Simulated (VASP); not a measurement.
Write the native input for VASP 6.6.1 that does the following.

```yaml
Task: single point
Functional: PBE
Potentials_or_basis: VASP PAW PBE potentials, release 64 (Ge_d)
Cutoff: 520 eV
k_mesh: 9 × 9 × 3
Occupations: fermi-dirac, width 0.02 eV
Spin: no spin polarisation
Dipole_correction: no
Further_INCAR_settings: ALGO = Normal; EDIFF = 1e-06; NBANDS = 51
```

The structure of Ge lies in POSCAR:

```
Ge
1.0
    0.0000000000      2.8804751514     -2.8804751514
   -2.8804751514      0.0000000000      2.8804751514
    5.7609503028      5.7609503028      5.7609503028
Ge
6
Direct
    0.3333333330      0.6666666670      0.2083333330
    0.6666666670      0.3333333330      0.5416666670
    0.0000000000      0.0000000000      0.8750000000
    0.0000000000      0.0000000000      0.1250000000
    0.3333333330      0.6666666670      0.4583333330
    0.6666666670      0.3333333330      0.7916666670
```

The input as run:

INCAR

```
SYSTEM = Ge
PREC = Accurate
ENCUT = 520
EDIFF = 1E-6
ISMEAR = -1
SIGMA = 0.02
LREAL = .False.
LASPH = .True.
NELM = 80
ALGO = Normal
ISIF = 2
LWAVE = .False.
LCHARG = .True.
GGA = PE
LELF = .True.
LVHAR = .True.
NBANDS = 51
```

KPOINTS

```
Automatic mesh
0
Gamma
  9 9 3
  0 0 0
```

Potentials or basis: VASP PAW PBE potentials, release 64 (Ge_d).

The run is started by

```bash
$ cat potpaw_PBE.64/Ge_d/POTCAR > POTCAR
$ mpirun -np 1 vasp_std > vasp.out
```

It gave:

```json
{
  "Pressure": "0.0 GPa",
  "Band gap on the k mesh": "zero (filled and empty bands touch)"
}
```

Caveat: semilocal functionals underestimate gaps, and a narrow one can read as zero.

Run time: 4.1 min on 1 thread of Intel Xeon 8259CL, on a shared host, peak memory 0.33 GiB.
